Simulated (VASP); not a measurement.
# V: single point with PBE

Crystal: V.

```xyz
1
Lattice="0.0000 1.8797 1.9083 1.8797 0.0000 1.9083 1.8797 1.8797 0.0000" Properties=species:S:1:pos:R:3 pbc="T T T"
V     0.0000    0.0000    0.0000
```

This cell differs from its parent crystal: x and y stretched by -1.5 %, z held.

- Program: VASP 6.6.1
- Task: single point
- Functional: PBE
- Potentials or basis: VASP PAW PBE potentials, release 64 (V_sv)
- Cutoff: 520 eV
- k mesh: 19 × 19 × 19
- Occupations: fermi-dirac, width 0.05 eV
- Spin: collinear spin, ferromagnetic start
- Starting moments: [1.5] μB
- Dipole correction: no
- Further INCAR settings: ALGO = Normal; EDIFF = 1e-06; NBANDS = 16

* Pressure: 5.9 GPa
* Net moment: 0.00 μB per cell
* Valence electrons inside the program's atomic spheres: V 11.64

Stress tensor (GPa, compression positive):
```
4.47 0.00 0.00
0.00 4.47 0.00
0.00 0.00 8.62
```

Levels at points of the mesh, in eV from the Fermi level:
Spin up:
```csv
k point,band 4,band 5,band 6,band 7,band 8,band 9
"(0.00, 0.00, 0.00)",-37.36,-6.90,0.07,0.21,0.21,1.90
```
Spin down:
| k point | band 2 | band 3 | band 4 | band 5 | band 6 | band 7 | band 8 | band 9 | band 10 | band 11 |
| --- | --- | --- | --- | --- | --- | --- | --- | --- | --- | --- |
| (0.00, 0.00, 0.00) | -37.36 | -37.36 | -37.36 | -6.90 | 0.07 | 0.21 | 0.21 | 1.90 | 2.05 | 17.81 |

It took 77 s on 1 thread of Intel(R) Xeon(R) 6975P-C (Granite Rapids), with other jobs on the host, peak memory 0.27 GiB.

Caveat: the cell differs from its parent crystal (x and y stretched by -1.5 %, z held).
